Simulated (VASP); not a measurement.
# Sn (I4_1/amd) in VASP: further runs, part 2 of 2

VASP 6.6.1. Earlier steps stand in the parts before.

**4. Electric field gradients, LDA (equal xx and yy strain of +2 %)**

File INCAR:

```
SYSTEM = Sn
ALGO     = Normal         ! electronic algorithm
EDIFF    = 1E-8           ! SCF threshold, eV
ENCUT    = 400            ! plane-wave cutoff, eV
GGA_COMPAT= .False.      
ISIF     = 2              ! what is computed and relaxed
ISMEAR   = -1             ! smearing method
LASPH    = .True.         ! aspherical terms in the spheres
LCHARG   = .False.        ! write CHGCAR
LEFG     = .True.       
LREAL    = .False.        ! projectors in reciprocal space
LWAVE    = .False.        ! write WAVECAR
NBANDS   = 21             ! bands
NELM     = 120            ! most SCF steps
PREC     = Accurate       ! precision mode
SIGMA    = 0.03           ! smearing width, eV
```

File KPOINTS:

```
k-points
0
Gamma
  9 9 9
  0 0 0
```

File POSCAR:

```
Sn
1.0
    0.0000000000      3.3105120000      3.2456000000
    3.3105120000      0.0000000000      3.2456000000
    3.3105120000      3.3105120000      0.0000000000
Sn
2
Direct
    0.5000000000      0.5000000000      0.5000000000
    0.7500000000      0.7500000000      0.7500000000
```

Potentials or basis: VASP PAW LDA potentials, release 64 (Sn_d).

Run with:

```
$ cat potpaw_LDA.64/Sn_d/POTCAR > POTCAR
$ mpirun -np 1 vasp_std > vasp.out
```

OUTCAR:

```text
SYSTEM = Sn
   EDIFF = 1E-8
   ENCUT = 400
   ISIF = 2
   ISMEAR = -1
   LASPH = .True.
   LREAL = .False.
   NELM = 120
   PREC = Accurate

 ion  position               nearest neighbor table
   1  0.500  0.500  0.500-   2 2.85   2 2.85   2 2.85   2 2.85
   2  0.750  0.750  0.750-   1 2.85   1 2.85   1 2.85   1 2.85

  LATTYP: Found a body centered tetragonal cell.
 ALAT       =     4.6817709688
 C/A-ratio  =     1.3864838847

  Lattice vectors:

 A1 = (   0.0000000000,  -3.3105120000,  -3.2456000000)
 A2 = (   0.0000000000,   3.3105120000,  -3.2456000000)
 A3 = (   3.3105120000,   0.0000000000,   3.2456000000)

Analysis of symmetry for initial positions (statically):
=====================================================================
 Subroutine PRICEL returns:
 Original cell was already a primitive cell.

 Routine SETGRP: Setting up the symmetry group for a
 body centered tetragonal supercell.

 Subroutine GETGRP returns: Found 16 space group operations
 (whereof  8 operations were pure point group operations)
 out of a pool of 16 trial point group operations.

The static configuration has the point symmetry D_2d.
 The point group associated with its full space group is D_4h.

Analysis of symmetry for dynamics (positions and initial velocities):
=====================================================================
 Subroutine PRICEL returns:
 Original cell was already a primitive cell.

 Routine SETGRP: Setting up the symmetry group for a
 body centered tetragonal supercell.

 Subroutine GETGRP returns: Found 16 space group operations
 (whereof  8 operations were pure point group operations)
[... 156 lines left out ...]

 k-point     1 :       0.0000    0.0000    0.0000
  band No.  band energies     occupation
      1     -16.5948      2.00000
      2     -16.5881      2.00000
      3     -16.5881      2.00000
      4     -16.5351      2.00000
      5     -16.5332      2.00000
      6     -16.2580      2.00000
[... 565 lines left out ...]
     20      14.4910      0.00000
     21      14.9822      0.00000

 [... further k-points ...]

------------------------ aborting loop because EDIFF is reached ----------------------------------------

  FORCE on cell =-STRESS in cart. coord.  units (eV):
  Direction    XX          YY          ZZ          XY          YZ          ZX
  --------------------------------------------------------------------------------------
  -------------------------------------------------------------------------------------
  Total       -0.9275233     -0.9275233     -0.6843665      0.0000000      0.0000000      0.0000000
  in kB      -20.8891166    -20.8891166    -15.4128869      0.0000000      0.0000000      0.0000000
  external PRESSURE =     -19.0637067 kB  Pullay stress =       0.0000000 kB

 VOLUME and BASIS-vectors are now :
 -----------------------------------------------------------------------------
  energy-cutoff  :      400.00
  volume of cell :       71.14
      direct lattice vectors                 reciprocal lattice vectors
     0.000000000  3.310512000  3.245600000    -0.151034039  0.151034039  0.154054720
     3.310512000  0.000000000  3.245600000     0.151034039 -0.151034039  0.154054720
     3.310512000  3.310512000  0.000000000     0.151034039  0.151034039 -0.154054720

 POSITION                                       TOTAL-FORCE (eV/Angst)
 -----------------------------------------------------------------------------------
      3.31051      3.31051      3.24560         0.000000      0.000000      0.000000
      4.96577      4.96577      4.86840        -0.000000     -0.000000     -0.000000
 -----------------------------------------------------------------------------------
    total drift:                                0.000000     -0.000000      0.000000

  FREE ENERGIE OF THE ION-ELECTRON SYSTEM (eV)
  ---------------------------------------------------
  free  energy   TOTEN  =        -8.9167284415 eV

  energy  without entropy=       -8.9154661350  energy(sigma->0) =       -8.91609729

 Electric field gradients (V/A^2)
---------------------------------------------------------------------
 ion       V_xx      V_yy      V_zz      V_xy      V_xz      V_yz
---------------------------------------------------------------------
   1      -2.334    -2.334     4.667     0.004    -0.002    -0.002
   2      -2.334    -2.334     4.667     0.004    -0.002    -0.002
---------------------------------------------------------------------

 Electric field gradients after diagonalization (V/A^2)
 (convention: |V_zz| > |V_xx| > |V_yy|)
----------------------------------------------------------------------
 ion       V_xx      V_yy      V_zz     asymmetry (V_yy - V_xx)/ V_zz
----------------------------------------------------------------------
   1      -2.338    -2.330     4.667       0.002
   2      -2.338    -2.330     4.667       0.002
----------------------------------------------------------------------

           NMR quadrupolar parameters

 Cq : quadrupolar parameter    Cq=e*Q*V_zz/h
 eta: asymmetry parameters     (V_yy - V_xx)/ V_zz
 Q  : nuclear electric quadrupole moment in mb (millibarn)
----------------------------------------------------------------------
 ion       Cq(MHz)       eta       Q (mb)
----------------------------------------------------------------------
   1       0.011       0.002       1.000
   2       0.011       0.002       1.000
----------------------------------------------------------------------
```

OSZICAR:

```text
N       E                     dE             d eps       ncg     rms          rms(c)
DAV:   1     0.217015927014E+03    0.21702E+03   -0.13140E+04  3225   0.165E+03
DAV:   2     0.151203004041E+02   -0.20190E+03   -0.19748E+03  3195   0.406E+02
DAV:   3    -0.825768273053E+01   -0.23378E+02   -0.23270E+02  3720   0.135E+02
DAV:   4    -0.900582100368E+01   -0.74814E+00   -0.74790E+00  3545   0.279E+01
DAV:   5    -0.903016187591E+01   -0.24341E-01   -0.24341E-01  4437   0.483E+00    0.309E+00
DAV:   6    -0.895399871054E+01    0.76163E-01   -0.36036E-02  4101   0.204E+00    0.175E+00
DAV:   7    -0.891615302237E+01    0.37846E-01   -0.55038E-02  3435   0.209E+00    0.141E-01
DAV:   8    -0.891665198770E+01   -0.49897E-03   -0.52537E-03  3623   0.827E-01    0.467E-02
DAV:   9    -0.891672390327E+01   -0.71916E-04   -0.18204E-04  4252   0.112E-01    0.173E-02
DAV:  10    -0.891672820809E+01   -0.43048E-05   -0.11196E-05  3846   0.301E-02    0.339E-03
DAV:  11    -0.891672843081E+01   -0.22272E-06   -0.10624E-06  3832   0.654E-03    0.170E-03
DAV:  12    -0.891672844093E+01   -0.10127E-07   -0.70022E-08  3482   0.215E-03    0.360E-04
DAV:  13    -0.891672844149E+01   -0.55479E-09   -0.43983E-09  2435   0.692E-04
   1 F= -.89167284E+01 E0= -.89160973E+01  d E =-.126231E-02
```

Run time: 1.7 min. Hardware: 1 thread of Intel Xeon 8259CL, shared host; peak memory 0.19 GiB.

Results:

```yaml
Free_energy: -8.9167 eV
Pressure: -1.9 GPa
Band_gap_on_the_k_mesh: zero (bands 14 and 15 overlap by 0.21 eV)
Largest_electric_field_gradient_by_atom: Sn +4.7 V/Å²
```

Electric field gradients, principal values (V/Å²):
| atom | least | middle | greatest (by size) |
| --- | --- | --- | --- |
| 1 Sn | -2.330 | -2.338 | 4.667 |
| 2 Sn | -2.330 | -2.338 | 4.667 |

Caveat: the cell differs from its parent crystal (equal xx and yy strain of +2 %); without QUAD_EFG the Cq values of the log hold for a quadrupole moment of 1 mb, not for the nuclei; spin-orbit coupling is left out, which moves the levels of the heavy elements.
